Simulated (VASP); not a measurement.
# Be2Rh (R-3m) in VASP: relaxation of cell and atoms with PBE

Aim: the relaxation of cell and atoms of Be2Rh with PBE.

All numbers are computed with VASP 6.6.1; they aren't measurements. Logs are shortened: lines on timing, memory, paths and dates and some standing lists are left out, and cuts for length are marked.

### 1 The cell of the first run

The structure is trigonal, space group R-3m (No. 166). The conventional cell has a = 2.862 Å, b = 2.862 Å, c = 13.566 Å, α = 90.00°, β = 90.00°, γ = 120.00°. Be (site symmetry 3m) has 9 Be at 2.16 to 2.86 Å and 4 Rh at 2.28 to 2.96 Å within 3.0 Å. Within 3.0 Å of Rh (site symmetry -3m) lie 8 Be at 2.28 to 2.96 Å and 6 Rh at 2.86 Å.

### 2 Relaxation of cell and atoms, PBE

Input file INCAR:

```
SYSTEM = Be2Rh
ALGO = Normal
EDIFF = 1E-7
EDIFFG = -0.01
ENCUT = 500
GGA = PE
GGA_COMPAT = .False.
IBRION = 2
ISIF = 3
ISMEAR = 0
KPAR = 8
LASPH = .True.
LCHARG = .False.
LREAL = .False.
LWAVE = .False.
NELM = 120
NELMIN = 4
NSW = 100
PREC = Accurate
SIGMA = 0.1
```

Input file KPOINTS:

```
k-points
0
Gamma
  18 18 18
  0 0 0
```

Input file POSCAR:

```
Be2Rh
1.0
    1.4309459085      0.8261570055      4.5219557516
   -1.4309459085      0.8261570055      4.5219557516
    0.0000000000     -1.6523140109      4.5219557516
Be Rh
2 1
Direct
    0.7820880747      0.7820880747      0.7820880747
    0.2179119253      0.2179119253      0.2179119253
    0.0000000000      0.0000000000      0.0000000000
```

Potentials or basis: VASP PAW PBE potentials, release 64 (Be, Rh_pv).

Command:

```
$ cat potpaw_PBE.64/Be/POTCAR potpaw_PBE.64/Rh_pv/POTCAR > POTCAR
$ mpirun -np 8 vasp_std > vasp.out
```

OUTCAR:

```text
SYSTEM = Be2Rh
   EDIFF = 1E-7
   EDIFFG = -0.01
   ENCUT = 500
   GGA = PE
   IBRION = 2
   ISIF = 3
   ISMEAR = 0
   LASPH = .True.
   LREAL = .False.
   NELM = 120
   NELMIN = 4
   NSW = 100
   PREC = Accurate

 ion  position               nearest neighbor table
   1  0.782  0.782  0.782-   2 2.16   2 2.16   2 2.16   3 2.28   3 2.28   3 2.28
   2  0.218  0.218  0.218-   1 2.16   1 2.16   1 2.16   3 2.28   3 2.28   3 2.28
   3  0.000  0.000  0.000-   1 2.28   2 2.28   1 2.28   1 2.28   2 2.28   2 2.28

  LATTYP: Found a trigonal (rhomboedric) cell.
 ALAT       =     4.8143769493
 COS(alpha) =     0.8233163966

  Lattice vectors:

 A1 = (   1.4309459085,   0.8261570055,   4.5219557516)
 A2 = (  -1.4309459085,   0.8261570055,   4.5219557516)
 A3 = (   0.0000000000,  -1.6523140109,   4.5219557516)

Analysis of symmetry for initial positions (statically):
=====================================================================
 Subroutine PRICEL returns:
 Original cell was already a primitive cell.

 Routine SETGRP: Setting up the symmetry group for a
 trigonal (rhombohedral) supercell.

 Subroutine GETGRP returns: Found 12 space group operations
 (whereof 12 operations were pure point group operations)
 out of a pool of 12 trial point group operations.

The static configuration has the point symmetry D_3d.

Analysis of symmetry for dynamics (positions and initial velocities):
=====================================================================
 Subroutine PRICEL returns:
 Original cell was already a primitive cell.

 Routine SETGRP: Setting up the symmetry group for a
 trigonal (rhombohedral) supercell.

 Subroutine GETGRP returns: Found 12 space group operations
 (whereof 12 operations were pure point group operations)
 out of a pool of 12 trial point group operations.

The dynamic configuration has the point symmetry D_3d.

 Subroutine INISYM returns: Found 12 space group operations
 (whereof 12 operations are pure point group operations),
 and found     1 'primitive' translations

----------------------------------------------------------------------------------------

                                     Primitive cell

  volume of cell :      32.0748

  direct lattice vectors                    reciprocal lattice vectors
     1.430945909  0.826157006  4.521955752     0.349419218  0.201737279  0.073714417
    -1.430945909  0.826157006  4.521955752    -0.349419218  0.201737279  0.073714417
     0.000000000 -1.652314011  4.521955752     0.000000000 -0.403474559  0.073714417

  length of vectors
     4.814376949  4.814376949  4.814376949     0.410153063  0.410153063  0.410153063

  position of ions in fractional coordinates (direct lattice)
     0.782088075  0.782088075  0.782088075
     0.217911925  0.217911925  0.217911925
     0.000000000  0.000000000  0.000000000

  ion indices of the primitive-cell ions
   primitive index   ion index
                 1           1
                 2           2
                 3           3

----------------------------------------------------------------------------------------

 KPOINTS: k-points

Automatic generation of k-mesh.
 Grid dimensions read from file:
 generate k-points for:   18   18   18

 Generating k-lattice:

  Cartesian coordinates                     Fractional coordinates (reciprocal lattice)
     0.019412179  0.011207627  0.004095245     0.055555556 -0.000000000  0.000000000
    -0.019412179  0.011207627  0.004095245    -0.000000000  0.055555556  0.000000000
     0.000000000 -0.022415253  0.004095245     0.000000000  0.000000000  0.055555556

  Length of vectors
     0.022786281  0.022786281  0.022786281

  Shift w.r.t. Gamma in fractional coordinates (k-lattice)
     0.000000000  0.000000000  0.000000000

 Subroutine IBZKPT returns following result:
 ===========================================

 Found    580 irreducible k-points:

 Following reciprocal coordinates:
            Coordinates               Weight
  0.000000  0.000000  0.000000      1.000000
  0.055556  0.000000 -0.000000      6.000000
  0.111111  0.000000 -0.000000      6.000000
  0.166667 -0.000000 -0.000000      6.000000
  0.222222  0.000000 -0.000000      6.000000
  0.277778  0.000000  0.000000      6.000000
[... 16 lines left out ...]
 -0.277778  0.055556  0.000000     12.000000
 -0.222222  0.055556  0.000000     12.000000
 [... further k-points ...]
   k-points           NKPTS =    580   k-points in BZ     NKDIM =    580   number of bands    NBANDS=     13
   number of dos      NEDOS =    301   number of ions     NIONS =      3
   total plane-waves  NPLWV =  46656
   dimension x,y,z NGX =    36 NGY =   36 NGZ =   36
   dimension x,y,z NGXF=    72 NGYF=   72 NGZF=   72
   ions per type =               2   1
   NGX,Y,Z   is equivalent  to a cutoff of  12.43, 12.43, 12.43 a.u.
   NGXF,Y,Z  is equivalent  to a cutoff of  24.86, 24.86, 24.86 a.u.
 SYSTEM =  Be2Rh
   PREC   = accura    normal or accurate (medium, high low for compatibility)
   ISTART =      0    job   : 0-new  1-cont  2-samecut
   ICHARG =      2    charge: 1-file 2-atom 10-const
   ISPIN  =      1    spin polarized calculation?
   LNONCOLLINEAR =      F non collinear calculations
   LSORBIT =      F    spin-orbit coupling
   LASPH  =      T    aspherical Exc in radial PAW
   ENCUT  =  500.0 eV  36.75 Ry    6.06 a.u.   8.78  8.78  8.78*2*pi/ulx,y,z
   NELM   =    120;   NELMIN=  4; NELMDL= -5     # of ELM steps
   EDIFF  = 0.1E-06   stopping-criterion for ELM
   LREAL  =      F    real-space projection
   EDIFFG = -.1E-01   stopping-criterion for IOM
   NSW    =    100    number of steps for IOM
   IBRION =      2    ionic relax: 0-MD 1-quasi-New 2-CG
   NFREE  =      1    steps in history (QN), initial steepest desc. (CG)
   ISIF   =      3    stress and relaxation
   ISYM   =      2    0-nonsym 1-usesym 2-fastsym
   POTIM  = 0.5000    time-step for ionic-motion
   TEBEG  =    0.0;   TEEND  =   0.0 temperature during run
   PSTRESS=    0.0 pullay stress
   NELECT =      19.0000    total number of electrons
   NUPDOWN=      -1.0000    fix difference up-down
   EMIN   =  10.00;   EMAX   =-10.00  energy-range for DOS
   EFERMI =   0.00;   METHOD = LEGACY
   ISMEAR =     0;   SIGMA  =   0.10  broadening in eV -4-tet -1-fermi 0-gaus
   EFERMI_NEDOS =   21; number of points for ismear=-14 and -15
   IALGO  =     38    algorithm
   IMIX   =      4    mixing-type and parameters
     AMIX     =   0.40;   BMIX     =  1.00
     AMIX_MAG =   1.60;   BMIX_MAG =  1.00
  volume/ion in A,a.u.               =      10.69        72.15
  Fermi-wavevector in a.u.,A,eV,Ry     =   1.374901  2.598187 25.719828  1.890354
  Thomas-Fermi vector in A             =   2.500286
   LORBIT       =      0    0 simple, 1 ext, 2 COOP (PROOUT), +10 PAW based schemes
   GGA     = PE    functional components
   LHFCALC =     F    Hartree Fock is set to
   AEXX    =    0.0000 exact exchange contribution
   IVDW    =     0    specifies the selected vdW correction
   LEPSILON=     F    determine dielectric tensor
   LRPA    =     F    only Hartree local field effects (RPA)
 conjugate gradient relaxation of ions
 non-spin polarized calculation
 Gauss-broadening in eV      SIGMA  =   0.10
  energy-cutoff  :      500.00
  volume of cell :       32.07
 maximum number of plane-waves:       828
   NGX = 17   NGY = 17   NGZ = 17

--------------------------------------- Ionic step        1  -------------------------------------------

 number of electron      18.9999999 magnetization

 Free energy of the ion-electron system (eV)
  ---------------------------------------------------
  ext. energy  EPLUGINS =         0.00000000
  ---------------------------------------------------
  free energy    TOTEN  =       -15.15594526 eV

  energy without entropy =      -15.15179463  energy(sigma->0) =      -15.15386994

------------------------ aborting loop because EDIFF is reached ----------------------------------------

  FORCE on cell =-STRESS in cart. coord.  units (eV):
  Direction    XX          YY          ZZ          XY          YZ          ZX
  --------------------------------------------------------------------------------------
  -------------------------------------------------------------------------------------
  Total        0.1734941      0.1734941     -0.0645178      0.0000000     -0.0000000      0.0000000
  in kB        8.6662638      8.6662638     -3.2227490      0.0000000     -0.0000000      0.0000000
  external PRESSURE =       4.7032596 kB  Pullay stress =       0.0000000 kB
[... 207 lines left out ...]
  energy  without entropy=      -15.1531265352  energy(sigma->0) =      -15.15531494

--------------------------------------- Ionic step        7  -------------------------------------------

 number of electron      18.9999999 magnetization

 Free energy of the ion-electron system (eV)
  ---------------------------------------------------
  ext. energy  EPLUGINS =         0.00000000
  ---------------------------------------------------
  free energy    TOTEN  =       -15.15802344 eV

  energy without entropy =      -15.15346782  energy(sigma->0) =      -15.15574563

 E-fermi :   7.8005     XC(G=0): -11.7192

 val. band max:        7.7952261533   @ k =  -0.1111   0.0556   0.0556
 cond. band min:       7.8058067876   @ k =  -0.0556   0.3333   0.0556
 fundamental gap:      0.0105806343
 Fermi energy:         7.8005447168

 k-point     1 :       0.0000    0.0000    0.0000
  band No.  band energies     occupation
      1     -38.6854      2.00000
      2     -38.4586      2.00000
      3     -38.4586      2.00000
      4      -1.0950      2.00000
      5       2.5239      2.00000
      6       5.0895      2.00000
      7       5.0895      2.00000
      8       6.1474      2.00000
      9       6.4342      2.00000
     10       6.4342      2.00000
     11       8.8002      0.00000
     12      16.9920      0.00000
     13      16.9920      0.00000
[... 353 lines left out ...]
 k-point    24 :      -0.2222    0.0556    0.0000
  band No.  band energies     occupation
      1     -38.6660      2.00000
      2     -38.5992      2.00000
      3     -38.4958      2.00000
      4       0.2307      2.00000
      5       3.4738      2.00000
      6       3.9502      2.00000
      7       4.8088      2.00000
      8       5.7117      2.00000
      9       6.5172      2.00000
     10       7.8063      0.93497
     11       9.7815      0.00000
     12      13.2378      0.00000
     13      14.7073      0.00000

 [... further k-points ...]

------------------------ aborting loop because EDIFF is reached ----------------------------------------

  FORCE on cell =-STRESS in cart. coord.  units (eV):
  Direction    XX          YY          ZZ          XY          YZ          ZX
  --------------------------------------------------------------------------------------
  -------------------------------------------------------------------------------------
  Total        0.0106885      0.0106885     -0.0080710      0.0000000     -0.0000000      0.0000000
  in kB        0.5320221      0.5320221     -0.4017349      0.0000000     -0.0000000      0.0000000
  external PRESSURE =       0.2207698 kB  Pullay stress =       0.0000000 kB
[... 18 lines left out ...]
  FREE ENERGIE OF THE ION-ELECTRON SYSTEM (eV)
  ---------------------------------------------------
  free  energy   TOTEN  =       -15.1580234445 eV

  energy  without entropy=      -15.1534678179  energy(sigma->0) =      -15.15574563

 reached required accuracy - stopping structural energy minimisation
```

It took 3.1 min on 8 MPI ranks of Intel Xeon Platinum 8488C (Sapphire Rapids), shared host; peak memory 0.44 GiB.

Results:

```yaml
Free_energy: -15.1580 eV
Relaxed_volume: 10.73 Å³/atom
Relaxed_cell: a = 4.756 Å, b = 4.756 Å, c = 4.756 Å, α = 35.36°, β = 35.36°, γ = 35.36°
Space_group_after_relaxing_to_0.1_Å: R-3m (No. 166)
Energy_gained_by_relaxing: 0.7 meV/atom
Ionic_steps: 7
Pressure_after_relaxing: 0.0 GPa
Largest_force_after_relaxing: 0.007 eV/Å
Band_gap_on_the_k_mesh: zero (an odd number of electrons rules out a gap without spin polarisation)
```

Forces on the atoms (eV/Å):
```
Be   0.000  0.000  0.007
Be   0.000  0.000 -0.007
Rh   0.000  0.000  0.000
```

Stress tensor (GPa, compression positive):
```
 0.05  0.00  0.00
 0.00  0.05  0.00
 0.00  0.00 -0.04
```

The path:
| step | energy change (eV) | largest force (eV/Å) | pressure (GPa) | volume (Å³) |
| --- | --- | --- | --- | --- |
| 1 | 0.0000 | 0.0557 | 0.47 | 32.07 |
| 2 | -0.0009 | 0.0160 | -0.11 | 32.22 |
| 3 | -0.0010 | 0.0017 | -0.37 | 32.29 |
| 4 | -0.0012 | 0.0443 | 0.07 | 32.22 |
| 5 | -0.0012 | 0.0508 | 0.14 | 32.21 |
| 6 | -0.0016 | 0.0400 | 0.10 | 32.20 |
| 7 | -0.0021 | 0.0067 | 0.02 | 32.19 |

Final structure:
```
CELL_PARAMETERS angstrom
1.44443 0.83394 4.45361
-1.44443 0.83394 4.45361
0.00000 -1.66789 4.45361
ATOMIC_POSITIONS crystal
Be 0.78229 0.78229 0.78229
Be 0.21771 0.21771 0.21771
Rh 0.00000 0.00000 0.00000
```

Levels at points of the mesh, in eV from the Fermi level:
```tsv
k point	band 7	band 8	band 9	band 10	band 11	band 12	band 13
(0.00, 0.00, 0.00)	-2.71	-1.65	-1.37	-1.37	1.00	9.19	9.19
(0.50, 0.00, 0.00)	-3.54	-2.38	0.08	0.18	1.19	6.33	6.38
(0.50, 0.50, 0.00)	-2.62	-2.06	-0.80	0.08	1.05	4.04	5.49
(0.50, 0.50, 0.50)	-2.69	-2.69	-1.29	-1.29	3.63	7.68	7.68
```
